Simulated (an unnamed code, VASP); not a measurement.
Two plane-wave programs on MnSi7C8

```
Mn Si C
1.0
     0.00000    4.35800    4.35800
     4.35800    0.00000    4.35800
     4.35800    4.35800    0.00000
Mn Si C
1 7 8
Direct
  0.00000 0.00000 0.00000
  0.99883 0.99883 0.50117
  0.99883 0.50117 0.99883
  0.99883 0.50117 0.50117
  0.50117 0.99883 0.99883
  0.50117 0.99883 0.50117
  0.50117 0.50117 0.99883
  0.50000 0.50000 0.50000
  0.13041 0.13041 0.13041
  0.13041 0.13041 0.60877
  0.13041 0.60877 0.13041
  0.12525 0.62492 0.62492
  0.60877 0.13041 0.13041
  0.62492 0.12525 0.62492
  0.62492 0.62492 0.12525
  0.62492 0.62492 0.62492
```

Alike in both runs: functional PBEsol; k mesh 3 × 3 × 3; occupations gaussian, width 0.05 eV; collinear spin; Hubbard terms Mn d U = 3.5 eV.

The unnamed code relaxed the structure, and its values are those at the end. VASP's run is a single point on that final structure, the one shown.

|  | VASP | unnamed code |
| --- | --- | --- |
| version | VASP 6.6.1 | unnamed code |
| potentials or method | VASP PAW PBE potentials, release 64 (Mn_sv, Si, C) | scalar-relativistic, plane waves, PAW |
| plane-wave cutoff (eV) | 700 | 420 |
| valence electrons in the cell | 75 | 75 |

The unnamed code gave:

- gap on the k mesh at the Fermi level (eV): none
- pressure (GPa): 4.5
- rms of the force components (eV/Å): 0.002
- net moment per atom (μB): 0.19
- size of the moment on the site where the two differ most (μB): 3.03

Problem. What did VASP give for the same quantities?

Solution. gap on the k mesh at the Fermi level (eV): none; pressure (GPa): 4.2; rms of the force components (eV/Å): 0.057; net moment per atom (μB): 0.19; size of the moment on the site where the two differ most (μB): 3.31.

VASP's potentials were made for PBE, not for PBEsol. Site moments also hang on the region over which each program counts them. The programs project onto different local orbitals, so the same U acts differently, and such runs can settle in different states. A gap of «none» marks a metal or a gap that the smearing closes. The unnamed code's warnings: filled band counts differ across k points, stress scf threshold loose.

The k mesh is coarse, so the values compare programs but aren't converged.

How long it took:

- unnamed code: 11 s of wall time on 4 threads of an Intel Xeon at 2.7 GHz, started by `dft run input.yaml --threads 4 --pin off --max-ram 8192MiB --backend cpu --events-out ev --progress --plain --runs-dir out`.

Each run was timed once on a shared host, so it is rough. The unnamed code's time covers its whole relaxation, of 4 steps. The unnamed code was a development build. These times show the scale of the cost.
